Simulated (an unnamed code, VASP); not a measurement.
## One calculation of SnS2, two programs

POSCAR

```
SnS2
1.0
    3.6607548065      0.0000000000      0.0000000000
   -1.8303774033      3.1703066595      0.0000000000
    0.0000000000      0.0000000000      5.7829274312
Sn S
1 2
Direct
    0.0000000000      0.0000000000      0.0000000000
    0.3333333333      0.6666666667      0.2523607814
    0.6666666667      0.3333333333      0.7476392186
```

File INCAR.step1:

```
  PREC = Accurate
  ENCUT = 550
  ISMEAR = -1
  SIGMA = 0.02
  LREAL = F
  LASPH = T
  NELM = 200
  MAGMOM = 0 0 0 0 0 0 0 0 0
  LSORBIT = T
  GGA_COMPAT = F
  NBANDS = 39
  GGA = PE
  ALGO = Normal
  EDIFF = 1E-5
  LWAVE = T
  LCHARG = F
```

The input INCAR.step2:

```
  PREC = Accurate
  ENCUT = 550
  EDIFF = 1E-6
  ISMEAR = -1
  SIGMA = 0.02
  LREAL = F
  LASPH = T
  NELM = 200
  ALGO = Normal
  ISIF = 2
  LWAVE = F
  LCHARG = F
  MAGMOM = 0 0 0 0 0 0 0 0 0
  LORBIT = 11
  LSORBIT = T
  GGA_COMPAT = F
  LORBMOM = T
  METAGGA = R2SCAN
  LMIXTAU = T
  NBANDS = 39
  ISTART = 1
```

KPOINTS

```
Automatic mesh
0
Gamma
  12 12 4
```

Input for the unnamed code:

```yaml
crystal:
  lattice:
    - [3.6607548065, 0.0, 0.0]
    - [-1.8303774033, 3.1703066595, 0.0]
    - [0.0, 0.0, 5.7829274312]
  atoms:
    - { symbol: Sn, position: [0.0, 0.0, 0.0] }
    - { symbol: S, position: [0.3333333333, 0.6666666667, 0.2523607814] }
    - { symbol: S, position: [0.6666666667, 0.3333333333, 0.7476392186] }
kpoints:
  mp_grid: { grid: [12, 12, 4] }
  band_path:
    path:
      - [0.0, 0.0, 0.0]
      - [0.5, 0.0, 0.0]
      - [0.3333333333, 0.3333333333, 0.0]
      - [0.0, 0.0, 0.5]
      - [0.5, 0.0, 0.5]
      - [0.3333333333, 0.3333333333, 0.5]
      - [0.0, -0.5, 0.25]
      - [-0.0625, 0.03125, 0.0]
      - [0.0, 0.450521, 0.317708]
    npoints: 1
hamiltonian:
  xc: r2scan
scf:
  occupations: { method: fermi_dirac, width: 0.02 }
  n_extra_bands: 8
magnetization:
  noncollinear: true
  spin_orbit: true
output:
  forces: true
  stress: true
  eigenvalues: true
```

Change from the starting cell: uniaxial_z strain -3.0%.

Alike in both runs: task single point; functional r2SCAN; k mesh 12 × 12 × 4; occupations fermi-dirac, width 0.02 eV; non-collinear spin, spin-orbit coupling.

|  | VASP | unnamed code |
| --- | --- | --- |
| version | VASP 6.6.1 | unnamed code |
| potentials or method | VASP PAW PBE potentials, release 64 (Sn_d, S) | plane waves, PAW |
| plane-wave cutoff (eV) | 550 | 500 |
| valence electrons in the cell | 26 | 26 |

|  | VASP | unnamed code | unnamed code less VASP |
| --- | --- | --- | --- |
| pressure (GPa) | 1.5 | 1.5 | +0.04 |
| traceless stress, the component that is largest in VASP (GPa) | 0.39 | 0.39 | +0.007 |
| rms of the force components (eV/Å) | 0.021 | 0.021 | +0.0009 |

VASP's potentials were made for PBE, not for r2SCAN. Atom by atom the forces differ by 0.001 eV/Å (rms over components). With one functional, cell and mesh, what is left measures potentials, basis and numerics.

Run times:

- unnamed code: 17 s of wall time on 1 NVIDIA H100 GPU, with 2 threads of an AMD EPYC 7R13 (Zen 3).

Each run was timed once on a shared host, so it is rough. A time includes anything else that the run computed. The unnamed code was a development build.
